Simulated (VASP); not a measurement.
A run of VASP 6.6.1 is set up as follows.

Contents of INCAR:

```
SYSTEM = CdS
PREC = Accurate ; ENCUT = 500
EDIFF = 1E-6 ; ISMEAR = 0
SIGMA = 0.02 ; LREAL = .FALSE.
LASPH = .TRUE. ; NELM = 120
ALGO = Normal ; ISIF = 2
LWAVE = .FALSE. ; LCHARG = .FALSE.
GGA = PE ; NBANDS = 16
GGA_COMPAT = .FALSE.
```

File KPOINTS:

```
Automatic mesh
0
G
  8 8 8
  0 0 0
```

The input POSCAR:

```
CdS
1.0
    0.0000000000      2.9633842149      2.9633842149
    2.9633842149      0.0000000000      2.9633842149
    2.9633842149      2.9633842149      0.0000000000
Cd S
1 1
Direct
    0.0000000000      0.0000000000      0.0000000000
    0.2500000000      0.2500000000      0.2500000000
```

Potentials or basis: VASP PAW PBE potentials, release 64 (Cd, S).

Launch:

```bash
$ cat potpaw_PBE.64/Cd/POTCAR potpaw_PBE.64/S/POTCAR > POTCAR
$ mpirun -np 1 vasp_std > vasp.out
```

**Question.** Estimate the band gap on the k mesh.

**Answer.** 1.04 eV.

**Question.** Estimate the pressure.

**Answer.** 0.3 GPa.

The PBE single point behind this (2 atoms in its input) took 16 s of wall time on one MPI rank of Intel Xeon 8481C. The host was shared with other jobs, which can slow a run.
